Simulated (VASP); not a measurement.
A run of VASP 6.6.1:

The input INCAR:

```
SYSTEM = Ga15As16
PREC = Accurate
ENCUT = 400
EDIFF = 1E-6
ISMEAR = -1
SIGMA = 0.01
LREAL = Auto
LASPH = .True.
NELM = 120
ALGO = Normal
ISIF = 2
LWAVE = .False.
LCHARG = .True.
GGA = PE
LELF = .True.
LVHAR = .True.
NBANDS = 158
NELECT = 278.0
GGA_COMPAT = .False.
```

The input KPOINTS:

```
Automatic mesh
0
Gamma
  1 1 1
  0 0 0
```

POSCAR

```
Ga15As16
1.0
   -5.6649742000      5.6649742000     -5.6649742000
    5.6649742000      5.6649742000      5.6649742000
    5.6649742000     -5.6649742000     -5.6649742000
Ga As
15 16
Direct
    0.2509967300      0.2503636292      0.4854072416
   -0.0016080391      0.2349302844      0.7420693107
   -0.0019249867      0.4975498388      0.4957051702
   -0.0019109531      0.7433752302      0.2330752009
    0.2360522666     -0.0021328429      0.7419904048
    0.2522866741      0.4890834278      0.2494051076
    0.2353514690      0.7440259834     -0.0046303830
    0.4983224813     -0.0021594097      0.4956216747
    0.4893231464      0.2510720172      0.2491066067
    0.4979540772      0.4974153280     -0.0048054941
    0.5068279923      0.7595167865      0.7580093657
    0.7446237796     -0.0024813882      0.2330934711
    0.7446653508      0.2347469650     -0.0046294121
    0.7606794573      0.5065692091      0.7582429943
    0.7603506826      0.7597135217      0.5041762591
   -0.0018619679     -0.0028672681      0.7709599101
   -0.0018958604      0.2470196599      0.4933311082
   -0.0017278984      0.4948522096      0.2451722552
   -0.0020047752      0.7735870183     -0.0040069909
    0.2475788857     -0.0026878322      0.4929876821
    0.2222168991      0.2217446109      0.2187889046
    0.2476754440      0.4954966079     -0.0045173198
    0.2463004156      0.7480418887      0.7458940413
    0.4958849592     -0.0025809473      0.2449544254
    0.4962903450      0.2472709408     -0.0043279103
    0.4997343148      0.4988255728      0.7464344674
    0.5005179900      0.7496871742      0.4981268935
    0.7737703377     -0.0029250795     -0.0045568610
    0.7488887593      0.2458792310      0.7460226385
    0.7497585779      0.4995831225      0.4978600785
    0.7484943179      0.7477635114      0.2434817797
```

Potentials or basis: VASP PAW PBE potentials, release 64 (Ga_d, As).

Command:

```sh
$ cat potpaw_PBE.64/Ga_d/POTCAR potpaw_PBE.64/As/POTCAR > POTCAR
$ mpirun -np 1 vasp_gam > vasp.out
```

Hardware: 1 thread of Intel(R) Xeon(R) Processor (Emerald Rapids) (shared host).

Q: How long does it take, and how much memory?

A: Wall time 4.5 min on 1 thread of Intel(R) Xeon(R) Processor (Emerald Rapids), with other jobs on the host, peak memory 0.53 GiB. Counts: scf iterations 17, k points 1.
